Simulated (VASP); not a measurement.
Input of a VASP 6.6.1 run:

INCAR

```
ALGO = Normal ; EDIFF = 1E-6
ENCUT = 500 ; GGA_COMPAT = F
ISIF = 2 ; ISMEAR = 1
LASPH = T ; LCHARG = F
LREAL = F ; LWAVE = F
NBANDS = 16 ; NELM = 120
PREC = Accurate ; SIGMA = 0.05
```

File KPOINTS:

```
k-points
0
Gamma
  8 8 6
```

Contents of POSCAR:

```
CaI
1.0
    4.1833577417      0.0000000000      0.0000000000
   -2.0916788708      3.6228946172      0.0000000000
    0.0000000000      0.0000000000      4.6165502758
Ca I
1 1
Direct
    0.0000000000      0.0000000000      0.5000000000
    0.6666666667      0.3333333333      0.0000000000
```

Potentials or basis: VASP PAW LDA potentials, release 64 (Ca_sv, I).

The run is started by

```sh
$ cat potpaw_LDA.64/Ca_sv/POTCAR potpaw_LDA.64/I/POTCAR > POTCAR
$ mpirun -np 1 vasp_std > vasp.out
```

**Question.** Predict the pressure.

**Answer.** -3.5 GPa.

**Question.** What does it give for the band gap on the k mesh?

**Answer.** Zero (an odd number of electrons rules out a gap without spin polarisation).

Caveat: the cell stands under tension; spin-orbit coupling is left out, which moves the levels of the heavy elements; an odd number of electrons without spin polarisation forces a metal; a magnetic or distorted state may lie lower.

Run time: the LDA single point behind this (2 atoms in its input) took 20 s on one MPI rank of Intel Xeon 8481C. The host was shared with other jobs.
